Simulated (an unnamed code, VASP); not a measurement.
Li2ZnO2 in VASP and in the unnamed code

```
Li Zn O
1.0
     3.75548    0.00000    0.00000
     0.00000    3.75548    0.00000
     0.00000    0.00000    4.57807
Li Zn O
2 1 2
Direct
  0.50000 0.50000 0.20966
  0.50000 0.50000 0.79034
  0.00000 0.00000 0.00000
  0.00000 0.00000 0.50000
  0.50000 0.50000 0.50000
```

Alike in both runs: task single point; functional PBE; k mesh 4 × 4 × 4; occupations gaussian, width 0.1 eV; collinear spin.

|  | VASP | unnamed code |
| --- | --- | --- |
| version | VASP 6.6.1 | unnamed code |
| potentials or method | VASP PAW PBE potentials, release 64 (Li_sv, Zn, O) | scalar-relativistic, plane waves, PAW |
| plane-wave cutoff (eV) | 520 | 420 |
| valence electrons in the cell | 30 | 30 |

|  | VASP | unnamed code | unnamed code less VASP |
| --- | --- | --- | --- |
| gap on the k mesh at the Fermi level (eV) | none | none | - |
| rms of the force components (eV/Å) | 3.401 | 3.091 | -0.3097 |
| net moment per atom (μB) | 0.00 | 0.40 | +0.403 |
| size of the moment on the site where the two differ most (μB) | 0.00 | 1.04 | +1.039 |

The net moments are unlike, so the other rows may belong to different states. Site moments also hang on the region over which each program counts them. Atom by atom the forces differ by 0.310 eV/Å (rms over components). A gap of «none» marks a metal or a gap that the smearing closes.

The k mesh is coarse, so the values compare programs but aren't converged. Noted on VASP's run: the cutoff is under 1.25 times that of the potentials, so the pressure is a little rough.

Time and hardware:

|  | VASP | unnamed code |
| --- | --- | --- |
| wall time | not given | 3 s |
| run on | 1 core | 1 thread |
| processor | Intel Xeon Platinum 8488C (Sapphire Rapids) | Intel Xeon 6975P-C (Granite Rapids) |
| launch command | `mpirun -np 1 vasp_std > vasp.out` | `dft run input.yaml --threads 1 --pin off --max-ram 2560MiB --backend cpu --events-out ev --progress --plain --runs-dir out` |

Each time is that of a single run on a host shared with other jobs, which can slow it. A time includes anything else that the run computed. The unnamed code was a development build.
